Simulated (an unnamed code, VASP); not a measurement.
## Two plane-wave programs on LiCl

File INCAR:

```
PREC = Accurate ; ENCUT = 520
EDIFF = 1E-6 ; ISMEAR = 0
SIGMA = 0.02 ; LREAL = Auto
LASPH = True ; NELM = 80
ALGO = Normal ; ISIF = 2
LWAVE = False ; LCHARG = False
GGA = PE ; NBANDS = 54
```

The input KPOINTS:

```
Automatic mesh
0
Gamma
  4 4 6
```

The input POSCAR:

```
LiCl
1.0
    8.3394806307      0.0000000000      0.0000000000
    0.0000000000      8.3394806307      0.0000000000
    0.0000000000      0.0000000000      5.1869643518
Li Cl
8 8
Direct
    0.6424705774      0.6421228356      0.0000000000
    0.8578771644      0.8575294226      0.5000000000
    0.3575294226      0.3578771644      0.0000000000
    0.1421228356      0.1424705774      0.5000000000
    0.6421228356      0.3575294226      0.5000000000
    0.8575294226      0.1421228356      0.0000000000
    0.3578771644      0.6424705774      0.5000000000
    0.1424705774      0.8578771644      0.0000000000
    0.1517089225      0.8486721080      0.5000000000
    0.3486721080      0.6517089225      0.0000000000
    0.8482910775      0.1513278920      0.5000000000
    0.6513278920      0.3482910775      0.0000000000
    0.1513278920      0.1517089225      0.0000000000
    0.3482910775      0.3486721080      0.5000000000
    0.8486721080      0.8482910775      0.0000000000
    0.6517089225      0.6513278920      0.5000000000
```

Input for the unnamed code:

```yaml
crystal:
  lattice:
    - [8.3394806307, 0.0, 0.0]
    - [0.0, 8.3394806307, 0.0]
    - [0.0, 0.0, 5.1869643518]
  atoms:
    - { symbol: Li, position: [0.6424705774, 0.6421228356, 0.0] }
    - { symbol: Li, position: [0.8578771644, 0.8575294226, 0.5] }
    - { symbol: Li, position: [0.3575294226, 0.3578771644, 0.0] }
    - { symbol: Li, position: [0.1421228356, 0.1424705774, 0.5] }
    - { symbol: Li, position: [0.6421228356, 0.3575294226, 0.5] }
    - { symbol: Li, position: [0.8575294226, 0.1421228356, 0.0] }
    - { symbol: Li, position: [0.3578771644, 0.6424705774, 0.5] }
    - { symbol: Li, position: [0.1424705774, 0.8578771644, 0.0] }
    - { symbol: Cl, position: [0.1517089225, 0.848672108, 0.5] }
    - { symbol: Cl, position: [0.348672108, 0.6517089225, 0.0] }
    - { symbol: Cl, position: [0.8482910775, 0.151327892, 0.5] }
    - { symbol: Cl, position: [0.651327892, 0.3482910775, 0.0] }
    - { symbol: Cl, position: [0.151327892, 0.1517089225, 0.0] }
    - { symbol: Cl, position: [0.3482910775, 0.348672108, 0.5] }
    - { symbol: Cl, position: [0.848672108, 0.8482910775, 0.0] }
    - { symbol: Cl, position: [0.6517089225, 0.651327892, 0.5] }
basis:
  ecutwfc: 420
kpoints:
  mp_grid: { grid: [4, 4, 6] }
  band_path:
    path:
      - [[0.0, 0.0, 0.0], [0.0, 0.5, 0.0], [0.5, 0.5, 0.0], [0.0, 0.0, 0.0], [0.0, 0.0, 0.5], [0.0, 0.5, 0.5], [0.5, 0.5, 0.5], [0.0, 0.0, 0.5]]
      - [[0.0, 0.5, 0.0], [0.0, 0.5, 0.5]]
      - [[0.5, 0.5, 0.0], [0.5, 0.5, 0.5]]
    npoints: 10
hamiltonian:
  xc: pbe
scf:
  occupations: { method: gaussian, width: 0.02 }
  n_extra_bands: 40
output:
  forces: true
  stress: true
  eigenvalues: true
  populations: true
  dos: { projected: true, de: 0.02, nscf_kmesh: { grid: [6, 6, 9] } }
  bader: false
```

Alike in both runs: task single point; functional PBE; k mesh 4 × 4 × 6; occupations gaussian, width 0.02 eV; no spin polarisation.

|  | VASP | unnamed code |
| --- | --- | --- |
| version | VASP 6.6.1 | unnamed code |
| potentials or method | VASP PAW PBE potentials, release 64 (Li_sv, Cl) | scalar-relativistic, plane waves, PAW |
| plane-wave cutoff (eV) | 520 | 420 |
| valence electrons in the cell | 80 | 80 |

VASP gave:

* gap on the k mesh at the Fermi level (eV): 5.43
* least direct gap on the mesh (eV): 5.43

Estimate the unnamed code's values.

gap on the k mesh at the Fermi level (eV): 5.42; least direct gap on the mesh (eV): 5.42.

Noted on VASP's run: the cutoff is under 1.25 times that of the potentials, so the pressure is a little rough.

Run times:

|  | unnamed code | VASP |
| --- | --- | --- |
| wall time | 171 s | not given |
| run on | 1 thread | 1 core |
| processor | Intel Xeon at 2.7 GHz | Intel Xeon 6975P-C (Granite Rapids) |
| launch command | `dft run input.yaml --threads 1 --pin off --max-ram 2560MiB --backend cpu --events-out ev --progress --plain --runs-dir out` | `mpirun -np 1 vasp_std > vasp.out` |

Each run was timed once on a shared host, so it is rough. A time includes anything else that the run computed. The unnamed code was a development build. These times show the scale of the cost.
